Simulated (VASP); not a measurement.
# Ge: relaxation of cell and atoms with RPBE

The system is Ge.

```
Ge
1.0
     0.00000    2.90815    2.90815
     2.90815    0.00000    2.90815
     2.90815    2.90815    0.00000
Ge
2
Cartesian
  2.9082 2.9082 2.9082
  4.3622 4.3622 4.3622
```

| Item | Value |
| --- | --- |
| Program | VASP 6.6.1 |
| Task | relaxation of cell and atoms |
| Functional | RPBE |
| Potentials or basis | VASP PAW PBE potentials, release 64 (Ge_d) |
| Cutoff | 500 eV |
| k mesh | 10 × 10 × 10 |
| Occupations | gaussian, width 0.1 eV |
| Spin | no spin polarisation |
| Dipole correction | no |
| Further INCAR settings | ALGO = Normal; EDIFF = 1e-07; IBRION = 2; EDIFFG = -0.002; NSW = 100; ISIF = 3 |

- Relaxed volume: 24.52 Å³/atom
- Relaxed cell: a = 4.109 Å, b = 4.109 Å, c = 4.109 Å, α = 60.00°, β = 60.00°, γ = 60.00°
- Space group after relaxing (to 0.1 Å): Fd-3m (No. 227)
- Energy gained by relaxing: 0.0 meV/atom
- Ionic steps: 5
- Pressure after relaxing: 0.0 GPa
- Band gap on the k mesh: zero (filled and empty bands touch)

Final structure:
```
CELL_PARAMETERS angstrom
0.00000 2.90523 2.90523
2.90523 0.00000 2.90523
2.90523 2.90523 0.00000
ATOMIC_POSITIONS crystal
Ge 0.50000 0.50000 0.50000
Ge 0.75000 0.75000 0.75000
```

Levels at points of the mesh, in eV from the Fermi level:
```
           k point  band 10  band 11  band 12  band 13  band 14  band 15  band 16  band 17  band 18
(0.00, 0.00, 0.00)   -24.52   -12.13    -0.54     0.02     0.02     0.02     2.55     2.55     2.55
(0.50, 0.00, 0.00)   -24.49   -10.24    -7.20    -1.27    -1.27     0.06     3.74     3.74     7.27
(0.50, 0.50, 0.00)   -24.48    -8.55    -8.55    -2.78    -2.78     0.95     0.95     8.93     8.93
```

Wall time 110 s on 1 thread of Intel Xeon 8481C (shared host), peak memory 0.19 GiB.

Caveat: semilocal functionals underestimate gaps, and a narrow one can read as zero; the PAW data sets were made with another functional, which shifts forces and pressure a little.
